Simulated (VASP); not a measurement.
A run of VASP 6.6.1 is set up as follows.

INCAR

```
ALGO = Normal ; DIPOL = 0.5 0.5 0.500
EDIFF = 1E-6 ; ENCUT = 400
GGA = PE ; GGA_COMPAT = False
IDIPOL = 3 ; ISIF = 2
ISMEAR = 0 ; LASPH = True
LCHARG = True ; LDIPOL = True
LELF = True ; LREAL = False
LVACPOTAV = True ; LVHAR = True
LWAVE = False ; NBANDS = 18
NELM = 120 ; NELMDL = -8
PREC = Accurate ; SIGMA = 0.05
```

Contents of KPOINTS:

```
k-points
0
Gamma
  6 6 1
```

File POSCAR:

```
HfTe2
1.0
    3.9875543040      0.0000000000      0.0000000000
   -1.9937771520      3.4533233260      0.0000000000
    0.0000000000      0.0000000000     27.0598191280
Te Hf
2 1
Direct
    0.6666666667      0.3333333333      0.4347758101
    0.3333333333      0.6666666667      0.5652241899
    0.0000000000      0.0000000000      0.5000000000
```

Potentials or basis: VASP PAW PBE potentials, release 64 (Te, Hf_pv).

Command:

```bash
$ cat potpaw_PBE.64/Te/POTCAR potpaw_PBE.64/Hf_pv/POTCAR > POTCAR
$ mpirun -np 1 vasp_std > vasp.out
```

Problem. What does it give for the largest force?

Solution. 0.018 eV/Å.

Problem. Estimate the band gap on the k mesh.

Solution. Zero (bands 11 and 12 overlap by 0.26 eV).

Forces in eV/Å, atoms in the order of the input:
```
Te   0.000  0.000 -0.018
Te   0.000  0.000  0.018
Hf   0.000  0.000  0.000
```

Caveat: spin-orbit coupling is left out, which moves the levels of the heavy elements.

The PBE single point behind this (3 atoms in its input) needed 1.9 min of wall time on one MPI rank of Intel Xeon (Emerald Rapids). The host was shared, so the time is rough.
